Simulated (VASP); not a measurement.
Here is a VASP 6.6.1 calculation.

Contents of INCAR:

```
SYSTEM = InRh
PREC     = Accurate       ! precision mode
ENCUT    = 400            ! plane-wave cutoff, eV
EDIFF    = 1E-6           ! SCF threshold, eV
ISMEAR   = -1             ! smearing method
SIGMA    = 0.05           ! smearing width, eV
LREAL    = .FALSE.        ! projectors in reciprocal space
LASPH    = .TRUE.         ! aspherical terms in the spheres
NELM     = 120            ! most SCF steps
ALGO     = Normal         ! electronic algorithm
ISIF     = 2              ! what is computed and relaxed
LWAVE    = .FALSE.        ! write WAVECAR
LCHARG   = .FALSE.        ! write CHGCAR
LDIPOL   = .TRUE.       
IDIPOL   = 3            
DIPOL    = 0.5 0.5 0.500
GGA      = PE             ! functional
NBANDS   = 66             ! bands
GGA_COMPAT= .FALSE.      
NELMDL   = -8
```

KPOINTS

```
regular mesh
0
G
  8 8 1
  0 0 0
```

The input POSCAR:

```
InRh
1.0
    3.1960000000      0.0000000000      0.0000000000
    0.0000000000      3.1960000000      0.0000000000
    0.0000000000      0.0000000000     26.1860000000
In Rh
4 4
Direct
    0.5000000000      0.5000000000      0.2864125869
    0.5000000000      0.5000000000      0.4084625372
    0.5000000000      0.5000000000      0.5305124876
    0.5000000000      0.5000000000      0.6525624379
    0.0000000000      0.0000000000      0.3474375621
    0.0000000000      0.0000000000      0.4694875124
    0.0000000000      0.0000000000      0.5915374628
    0.0000000000      0.0000000000      0.7135874131
```

Potentials or basis: VASP PAW PBE potentials, release 64 (In_d, Rh_pv).

Run with:

```console
$ cat potpaw_PBE.64/In_d/POTCAR potpaw_PBE.64/Rh_pv/POTCAR > POTCAR
$ mpirun -np 1 vasp_std > vasp.out
```

Question: Estimate the largest force.

Answer: 1.503 eV/Å.

Question: What does it give for the band gap on the k mesh?

Answer: Zero (bands 56 and 57 overlap by 0.71 eV).

Forces on the atoms (eV/Å):
```
In   0.000  0.000 -0.612
In   0.000  0.000  0.061
In   0.000  0.000  0.112
In   0.000  0.000  1.503
Rh   0.000  0.000 -0.033
Rh   0.000  0.000  0.103
Rh   0.000  0.000 -0.221
Rh   0.000  0.000 -0.914
```

Caveat: spin-orbit coupling is left out, which moves the levels of the heavy elements.

Time and hardware: the PBE single point behind this (8 atoms in its input) needed 7.4 min of wall time on one MPI rank of Intel Xeon 8481C. The host was shared with other jobs.
